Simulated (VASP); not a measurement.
Ge2Sb3Se:

```
Ge Sb Se
1.0
    -2.84587    2.84587    5.31984
     2.84587   -2.84587    5.31984
     2.84587    2.84587   -5.31984
Ge Sb Se
2 3 1
Direct
  0.73636 0.73636 0.00000
  0.26364 0.26364 0.00000
  0.75000 0.25000 0.50000
  0.25000 0.75000 0.50000
  0.00000 0.00000 0.00000
  0.50000 0.50000 0.00000
```

The cell was generated, and may not be a known phase.

```yaml
Program: VASP 6.6.1
Task: relaxation of cell and atoms
Functional: PBE
Potentials_or_basis: VASP PAW PBE potentials, release 64 (Ge_d, Sb, Se)
Cutoff: 600 eV
k_mesh: 10 × 10 × 10
Occupations: gaussian, width 0.1 eV
Spin: no spin polarisation
```

At the start: pressure -0.4 GPa; volume 28.72 Å³/atom.

How do energy, volume and symmetry change on relaxing?

Over 11 steps the energy falls by 2.6 meV/atom and the volume is 28.35 Å³/atom (-1.3 %); space group I4/mmm (No. 139, to 0.1 Å) before and after.

The path:
```tsv
step	energy change (eV)	largest force (eV/Å)	pressure (GPa)	volume (Å³)
1	0.0000	0.0853	-0.43	172.34
2	-0.0111	0.0852	-0.01	170.42
3	-0.0124	0.0841	0.20	169.57
4	-0.0139	0.0779	-0.02	170.27
5	-0.0140	0.0759	-0.10	170.47
6	-0.0149	0.0452	-0.04	170.32
7	-0.0152	0.0216	0.00	170.19
8	-0.0151	0.0266	0.09	169.95
9	-0.0153	0.0115	0.07	170.10
10	-0.0153	0.0031	0.08	170.07
11	-0.0153	0.0090	0.03	170.09
```

Final structure:
```yaml
crystal:
  lattice:
    - [-2.81222, 2.81222, 5.37683]
    - [2.81222, -2.81222, 5.37683]
    - [2.81222, 2.81222, -5.37683]
  atoms:
    - { symbol: Ge, position: [0.73374, 0.73374, 0.00000] }
    - { symbol: Ge, position: [0.26626, 0.26626, 0.00000] }
    - { symbol: Sb, position: [0.75000, 0.25000, 0.50000] }
    - { symbol: Sb, position: [0.25000, 0.75000, 0.50000] }
    - { symbol: Sb, position: [0.00000, 0.00000, 0.00000] }
    - { symbol: Se, position: [0.50000, 0.50000, 0.00000] }
```

Caveat: an odd number of electrons without spin polarisation forces a metal; a magnetic or distorted state may lie lower.

Cost: the PBE cell relaxation behind this (6 atoms in its input) needed 2.2 h (wall time) on one MPI rank of virtual AMD Turin. The command was `mpirun -np 1 vasp_std > vasp.out`. The host was shared with other jobs, which can slow a run.
